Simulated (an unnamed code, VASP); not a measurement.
**ScInS3 in VASP and in the unnamed code**

```
CELL_PARAMETERS angstrom
-2.27842 4.04373 4.74620
2.27842 -4.04373 4.74620
2.27842 4.04373 -4.74620
ATOMIC_POSITIONS crystal
Sc 0.50000 0.50000 0.00000
In 0.00000 0.00000 0.00000
S 0.67008 0.00000 0.67008
S 0.32992 0.00000 0.32992
S 0.00000 0.50000 0.50000
```

Alike in both runs: functional PBE; k mesh 4 × 4 × 4; occupations gaussian, width 0.1 eV; no spin polarisation.

The unnamed code relaxed the structure, and its values are those at the end. VASP's run is a single point on that final structure, the one shown.

```csv
,VASP,unnamed code
version,VASP 6.6.1,unnamed code
potentials or method,"VASP PAW PBE potentials, release 64 (Sc_sv, In_d, S)","scalar-relativistic, plane waves, PAW"
plane-wave cutoff (eV),520,420
valence electrons in the cell,42,42
```

```tsv
	VASP	unnamed code	unnamed code less VASP
gap on the k mesh at the Fermi level (eV)	0.14	0.14	+0.006
least direct gap on the mesh (eV)	0.41	0.42	+0.001
pressure (GPa)	0.1	0.1	+0.03
rms of the force components (eV/Å)	0.004	0.000	-0.0033
```

Run times:

|  | VASP | unnamed code |
| --- | --- | --- |
| wall time | not given | 165 s |
| run on | 1 core | 1 thread |
| processor | Intel Xeon Platinum 8259CL (Skylake/Cascade Lake) | Intel Xeon at 2.5 GHz (Skylake/Cascade Lake) |
| launch command | `mpirun -np 1 vasp_std > vasp.out` | `dft run input.yaml --threads 1 --pin off --max-ram 2560MiB --backend cpu --events-out ev --progress --plain --runs-dir out` |

Each time is that of a single run on a shared host, so it is rough. The unnamed code's time covers its whole relaxation, of 16 steps. The unnamed code was a development build. These times show the scale of the cost.
